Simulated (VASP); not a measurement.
# TmInF4 (P3m1) in VASP: single point with PBE

Aim: the single point of TmInF4 with PBE.

All numbers are computed with VASP 6.6.1; they aren't measurements. Logs are shortened: lines on timing, memory, paths and dates and some standing lists are left out, and cuts for length are marked.

### Step 1. The cell of the first run

Symmetry: P3m1, No. 156, trigonal system. The conventional cell has a = 4.525 Å, b = 4.525 Å, c = 6.068 Å, α = 90.00°, β = 90.00°, γ = 120.00°. Tm (site symmetry 3m) has 6 F at 2.27 Å within 3.0 Å. Within 3.5 Å of In (site symmetry 3m) lie 6 F at 2.66 to 2.76 Å. Within 3.5 Å of F (site symmetry 3m) lie 3 In at 2.66 Å and 6 F at 3.21 to 3.40 Å. F (site symmetry m) has 4 F at 2.26 Å and 2 Tm at 2.27 Å and 1 In at 2.76 Å within 3.0 Å.

The cell was generated, and may not be a known phase.

### Step 2. Single point, PBE

The input, INCAR:

```
PREC = Accurate
ENCUT = 600
EDIFF = 1E-6
ISMEAR = 0
SIGMA = 0.15
LREAL = F
LASPH = T
NELM = 200
ALGO = Normal
ISIF = 2
LWAVE = F
LCHARG = T
GGA = PE
LELF = T
LVHAR = T
NBANDS = 41
GGA_COMPAT = F
LMAXMIX = 6
```

The input, KPOINTS:

```
Automatic mesh
0
Gamma
  3 3 2
```

The input, POSCAR:

```
TmInF4
1.0
    4.5246938674      0.0000000000      0.0000000000
   -2.2623469337      3.9184998335      0.0000000000
    0.0000000000      0.0000000000      6.0677693088
Tm In F
1 1 4
Direct
    0.3333333333      0.6666666667      0.6228900732
    0.0000000000      0.0000000000      0.0535244869
    0.6666666667      0.3333333333      0.1357133115
    0.8332608059      0.1667391941      0.6531590195
    0.8332608059      0.6665216118      0.6531590195
    0.3334783882      0.1667391941      0.6531590195
```

Potentials or basis: VASP PAW PBE potentials, release 64 (Tm, In_d, F).

Started as:

```console
> cat potpaw_PBE.64/Tm/POTCAR potpaw_PBE.64/In_d/POTCAR potpaw_PBE.64/F/POTCAR > POTCAR
> mpirun -np 1 vasp_std > vasp.out
```

OUTCAR:

```text
PREC = Accurate
   ENCUT = 600
   EDIFF = 1E-6
   ISMEAR = 0
   LREAL = F
   LASPH = T
   NELM = 200
   ISIF = 2
   GGA = PE

 ion  position               nearest neighbor table
   1  0.333  0.667  0.623-   6 2.27   5 2.27   4 2.27   4 2.27   6 2.27   5 2.27   2 3.69   2 3.69
                             2 3.69
   2  0.000  0.000  0.054-   3 2.66   3 2.66   3 2.66   5 2.76   6 2.76   4 2.76   1 3.69   1 3.69
                             1 3.69
   3  0.667  0.333  0.136-   2 2.66   2 2.66   2 2.66
   4  0.833  0.167  0.653-   1 2.27   1 2.27   2 2.76
   5  0.833  0.667  0.653-   1 2.27   1 2.27   2 2.76
   6  0.333  0.167  0.653-   1 2.27   1 2.27   2 2.76

  LATTYP: Found a hexagonal cell.
 ALAT       =     4.5246938674
 C/A-ratio  =     1.3410342195

  Lattice vectors:

 A1 = (   4.5246938674,   0.0000000000,   0.0000000000)
 A2 = (  -2.2623469337,   3.9184998335,   0.0000000000)
 A3 = (   0.0000000000,   0.0000000000,   6.0677693088)

Analysis of symmetry for initial positions (statically):
=====================================================================
 Subroutine PRICEL returns:
 Original cell was already a primitive cell.

 Routine SETGRP: Setting up the symmetry group for a
 hexagonal supercell.

 Subroutine GETGRP returns: Found  6 space group operations
 (whereof  6 operations were pure point group operations)
 out of a pool of 24 trial point group operations.

The static configuration has the point symmetry C_3v.

Analysis of symmetry for dynamics (positions and initial velocities):
=====================================================================
 Subroutine PRICEL returns:
 Original cell was already a primitive cell.

 Routine SETGRP: Setting up the symmetry group for a
 hexagonal supercell.

 Subroutine GETGRP returns: Found  6 space group operations
 (whereof  6 operations were pure point group operations)
 out of a pool of 24 trial point group operations.

The dynamic configuration has the point symmetry C_3v.

 Subroutine INISYM returns: Found  6 space group operations
 (whereof  6 operations are pure point group operations),
 and found     1 'primitive' translations

----------------------------------------------------------------------------------------

                                     Primitive cell

  volume of cell :     107.5816

  direct lattice vectors                    reciprocal lattice vectors
     4.524693867  0.000000000  0.000000000     0.221009427  0.127599852  0.000000000
    -2.262346934  3.918499833  0.000000000     0.000000000  0.255199705  0.000000000
     0.000000000  0.000000000  6.067769309     0.000000000  0.000000000  0.164805211

  length of vectors
     4.524693867  4.524693867  6.067769309     0.255199705  0.255199705  0.164805211

  position of ions in fractional coordinates (direct lattice)
     0.333333333  0.666666667  0.622890073
     0.000000000  0.000000000  0.053524487
     0.666666667  0.333333333  0.135713311
     0.833260806  0.166739194  0.653159020
     0.833260806  0.666521612  0.653159020
     0.333478388  0.166739194  0.653159020

  ion indices of the primitive-cell ions
   primitive index   ion index
                 1           1
                 2           2
                 3           3
                 4           4
                 5           5
                 6           6

----------------------------------------------------------------------------------------

 KPOINTS: Automatic mesh

Automatic generation of k-mesh.
 Grid dimensions read from file:
 generate k-points for:    3    3    2

 Generating k-lattice:

  Cartesian coordinates                     Fractional coordinates (reciprocal lattice)
     0.073669809  0.042533284  0.000000000     0.333333333 -0.000000000  0.000000000
     0.000000000  0.085066568  0.000000000     0.000000000  0.333333333  0.000000000
     0.000000000  0.000000000  0.082402605     0.000000000  0.000000000  0.500000000

  Length of vectors
     0.085066568  0.085066568  0.082402605

  Shift w.r.t. Gamma in fractional coordinates (k-lattice)
     0.000000000  0.000000000  0.000000000

 Subroutine IBZKPT returns following result:
 ===========================================

 Found      6 irreducible k-points:

 Following reciprocal coordinates:
            Coordinates               Weight
  0.000000  0.000000  0.000000      1.000000
  0.333333  0.000000  0.000000      6.000000
  0.333333  0.333333  0.000000      2.000000
  0.000000  0.000000  0.500000      1.000000
  0.333333  0.000000  0.500000      6.000000
  0.333333  0.333333  0.500000      2.000000
   k-points           NKPTS =      6   k-points in BZ     NKDIM =      6   number of bands    NBANDS=     41
   number of dos      NEDOS =    301   number of ions     NIONS =      6
   total plane-waves  NPLWV =  62208
   dimension x,y,z NGX =    36 NGY =   36 NGZ =   48
   dimension x,y,z NGXF=    72 NGYF=   72 NGZF=   96
   ions per type =               1   1   4
   NGX,Y,Z   is equivalent  to a cutoff of  13.23, 13.23, 13.15 a.u.
   NGXF,Y,Z  is equivalent  to a cutoff of  26.45, 26.45, 26.30 a.u.
 SYSTEM =  unknown system
   PREC   = accura    normal or accurate (medium, high low for compatibility)
   ISTART =      0    job   : 0-new  1-cont  2-samecut
   ICHARG =      2    charge: 1-file 2-atom 10-const
   ISPIN  =      1    spin polarized calculation?
   LNONCOLLINEAR =      F non collinear calculations
   LSORBIT =      F    spin-orbit coupling
   LASPH  =      T    aspherical Exc in radial PAW
   ENCUT  =  600.0 eV  44.10 Ry    6.64 a.u.   9.04  9.04 12.12*2*pi/ulx,y,z
   NELM   =    200;   NELMIN=  2; NELMDL= -5     # of ELM steps
   EDIFF  = 0.1E-05   stopping-criterion for ELM
   LREAL  =      F    real-space projection
   EDIFFG = 0.1E-04   stopping-criterion for IOM
   NSW    =      0    number of steps for IOM
   IBRION =     -1    ionic relax: 0-MD 1-quasi-New 2-CG
   NFREE  =      0    steps in history (QN), initial steepest desc. (CG)
   ISIF   =      2    stress and relaxation
   ISYM   =      2    0-nonsym 1-usesym 2-fastsym
   POTIM  = 0.5000    time-step for ionic-motion
   TEBEG  =    0.0;   TEEND  =   0.0 temperature during run
   PSTRESS=    0.0 pullay stress
   NELECT =      64.0000    total number of electrons
   NUPDOWN=      -1.0000    fix difference up-down
   EMIN   =  10.00;   EMAX   =-10.00  energy-range for DOS
   EFERMI =   0.00;   METHOD = LEGACY
   ISMEAR =     0;   SIGMA  =   0.15  broadening in eV -4-tet -1-fermi 0-gaus
   EFERMI_NEDOS =   21; number of points for ismear=-14 and -15
   IALGO  =     38    algorithm
   IMIX   =      4    mixing-type and parameters
     AMIX     =   0.40;   BMIX     =  1.00
     AMIX_MAG =   1.60;   BMIX_MAG =  1.00
  volume/ion in A,a.u.               =      17.93       121.00
  Fermi-wavevector in a.u.,A,eV,Ry     =   1.376857  2.601882 25.793038  1.895735
  Thomas-Fermi vector in A             =   2.502063
   LORBIT       =      0    0 simple, 1 ext, 2 COOP (PROOUT), +10 PAW based schemes
   GGA     = PE    functional components
   LHFCALC =     F    Hartree Fock is set to
   AEXX    =    0.0000 exact exchange contribution
   IVDW    =     0    specifies the selected vdW correction
   LEPSILON=     F    determine dielectric tensor
   LRPA    =     F    only Hartree local field effects (RPA)
 non-spin polarized calculation
 Gauss-broadening in eV      SIGMA  =   0.15
  energy-cutoff  :      600.00
  volume of cell :      107.58
 maximum number of plane-waves:      3621
   NGX = 19   NGY = 19   NGZ = 25

 number of electron      64.0000018 magnetization

 Free energy of the ion-electron system (eV)
  ---------------------------------------------------
  ext. energy  EPLUGINS =         0.00000000
  ---------------------------------------------------
  free energy    TOTEN  =       -27.29079668 eV

  energy without entropy =      -27.04383863  energy(sigma->0) =      -27.16731765

 E-fermi :   0.9939     XC(G=0):  -9.0709

 val. band max:        0.9842079037   @ k =   0.0000   0.0000   0.5000
 cond. band min:       1.0226627714   @ k =   0.3333   0.3333   0.5000
 fundamental gap:      0.0384548677
 Fermi energy:         0.9938654932

 k-point     1 :       0.0000    0.0000    0.0000
  band No.  band energies     occupation
      1     -48.3376      2.00000
      2     -21.8626      2.00000
      3     -21.4898      2.00000
      4     -21.4898      2.00000
      5     -21.3421      2.00000
      6     -20.1404      2.00000
[... 33 lines left out ...]
     40       8.8294      0.00000
     41       8.8294      0.00000

 k-point     2 :       0.3333    0.0000    0.0000
  band No.  band energies     occupation
      1     -48.3361      2.00000
      2     -22.5958      2.00000
      3     -21.8360      2.00000
      4     -21.7778      2.00000
      5     -20.5573      2.00000
      6     -20.1334      2.00000
[... 33 lines left out ...]
     40       9.1353      0.00000
     41       9.6986      0.00000

 k-point     3 :       0.3333    0.3333    0.0000
  band No.  band energies     occupation
      1     -48.3353      2.00000
      2     -22.5059      2.00000
      3     -22.4845      2.00000
      4     -21.7723      2.00000
      5     -20.1326      2.00000
      6     -19.9490      2.00000
[... 33 lines left out ...]
     40       8.6028      0.00000
     41      10.6151      0.00000

 k-point     4 :       0.0000    0.0000    0.5000
  band No.  band energies     occupation
      1     -48.3376      2.00000
      2     -21.8635      2.00000
      3     -21.4898      2.00000
      4     -21.4898      2.00000
      5     -21.3398      2.00000
      6     -20.1423      2.00000
[... 33 lines left out ...]
     40       8.6598      0.00000
     41       8.6849      0.00000

 k-point     5 :       0.3333    0.0000    0.5000
  band No.  band energies     occupation
      1     -48.3361      2.00000
      2     -22.5952      2.00000
      3     -21.8360      2.00000
      4     -21.7783      2.00000
      5     -20.5551      2.00000
      6     -20.1356      2.00000
[... 33 lines left out ...]
     40       9.2057      0.00000
     41      10.3190      0.00000

 k-point     6 :       0.3333    0.3333    0.5000
  band No.  band energies     occupation
      1     -48.3353      2.00000
      2     -22.5056      2.00000
      3     -22.4840      2.00000
      4     -21.7727      2.00000
      5     -20.1325      2.00000
      6     -19.9491      2.00000
[... 33 lines left out ...]
     40       9.9456      0.00000
     41      10.9251      0.00000

------------------------ aborting loop because EDIFF is reached ----------------------------------------

  FORCE on cell =-STRESS in cart. coord.  units (eV):
  Direction    XX          YY          ZZ          XY          YZ          ZX
  --------------------------------------------------------------------------------------
  -------------------------------------------------------------------------------------
  Total        3.0403066      3.0403066     -0.6305026      0.0000000      0.0000000      0.0000000
  in kB       45.2782742     45.2782742     -9.3898658      0.0000000      0.0000000      0.0000000
  external PRESSURE =      27.0555609 kB  Pullay stress =       0.0000000 kB

 VOLUME and BASIS-vectors are now :
 -----------------------------------------------------------------------------
  energy-cutoff  :      600.00
  volume of cell :      107.58
      direct lattice vectors                 reciprocal lattice vectors
     4.524693867  0.000000000  0.000000000     0.221009427  0.127599852  0.000000000
    -2.262346934  3.918499833  0.000000000     0.000000000  0.255199705  0.000000000
     0.000000000  0.000000000  6.067769309     0.000000000  0.000000000  0.164805211

 POSITION                                       TOTAL-FORCE (eV/Angst)
 -----------------------------------------------------------------------------------
     -0.00000      2.61233      3.77955        -0.000000      0.000000     -0.280553
      0.00000      0.00000      0.32477        -0.000000      0.000000     -0.181221
      2.26235      1.30617      0.82348        -0.000000      0.000000     -0.095389
      3.39303      0.65337      3.96322         0.054796     -0.031637      0.185721
      2.26235      2.61176      3.96322        -0.000000      0.063273      0.185721
      1.13167      0.65337      3.96322        -0.054796     -0.031637      0.185721
 -----------------------------------------------------------------------------------
    total drift:                                0.000002      0.000002      0.002902

  FREE ENERGIE OF THE ION-ELECTRON SYSTEM (eV)
  ---------------------------------------------------
  free  energy   TOTEN  =       -27.2907966787 eV

  energy  without entropy=      -27.0438386303  energy(sigma->0) =      -27.16731765
```

Run time: 3.7 min. Hardware: 1 thread of Intel Xeon 8481C, shared host; peak memory 0.26 GiB.

What came out:

| Property | Result |
| --- | --- |
| Free energy | -27.2908 eV |
| Pressure | 2.7 GPa |
| Largest force | 0.281 eV/Å |
| Band gap on the k mesh | zero (bands 32 and 33 overlap by 0.05 eV) |

Forces on the atoms (eV/Å):
```
Tm   0.000  0.000 -0.281
In   0.000  0.000 -0.181
F    0.000  0.000 -0.095
F    0.055 -0.032  0.186
F    0.000  0.063  0.186
F   -0.055 -0.032  0.186
```

Stress tensor (GPa, compression positive):
```
 4.53  0.00  0.00
 0.00  4.53  0.00
 0.00  0.00 -0.94
```

Caveat: the k points lie up to 0.53 Å⁻¹ apart; spin-orbit coupling is left out, which moves the levels of the heavy elements; the run has no spin polarisation; semilocal functionals describe open f shells poorly, which spoils levels, moments and volumes. Spin polarisation is off, so any magnetic state and its effect on volume and gap are missing.

The gap in the log of VASP goes by the Fermi energy; the results here count the filled bands.